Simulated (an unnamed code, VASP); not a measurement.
## Na3LaMg in VASP and in the unnamed code

```xyz
5
Lattice="4.4574 0.0000 0.0000 0.0000 4.4574 0.0000 0.0000 0.0000 4.4574" Properties=species:S:1:pos:R:3 pbc="T T T"
Na    2.2287    2.2287    0.0000
Na    0.0000    2.2287    2.2287
Na    2.2287    0.0000    2.2287
La    0.0000    0.0000    0.0000
Mg    2.2287    2.2287    2.2287
```

Change from the starting cell: species swapped into the KZnF3 type (Pm-3m, No. 221).

Alike in both runs: task relaxation of cell and atoms; functional PBE; k mesh 4 × 4 × 4; occupations gaussian, width 0.1 eV; no spin polarisation.

```csv
,VASP,unnamed code
version,VASP 6.6.1,unnamed code
potentials or method,"VASP PAW PBE potentials, release 64 (Na_sv, La, Mg_sv), cutoff 970 eV","scalar-relativistic, plane waves, PAW"
valence electrons in the cell,48,48
```

|  | VASP | unnamed code | unnamed code less VASP |
| --- | --- | --- | --- |
| gap on the k mesh at the Fermi level, each at its own relaxed structure (eV) | none | none | - |
| relaxed volume (Å³/atom) | 32.66 | 36.77 | +4.118 |
| relaxed length of the cell vector where the two differ most in proportion (Å) | 5.466 | 5.686 | +0.2207 |

A gap of «none» marks a metal or a gap that the smearing closes. One of these differences is far larger than is usual between the two programs; its cause wasn't traced.

Neither program's run includes spin-orbit coupling. Noted on VASP's run: the volume moved by over 15 %.

How long it took:

- unnamed code: 28 s of wall time on 1 thread of an Arm Neoverse V1, started by `dft run input.yaml --threads 1 --pin off --max-ram 2048MiB --backend cpu --events-out ev --progress --plain --runs-dir out`.

Each time is that of a single run on a host shared with other jobs, which can slow it. The unnamed code's time covers its whole relaxation, of 10 steps. The unnamed code was a development build.
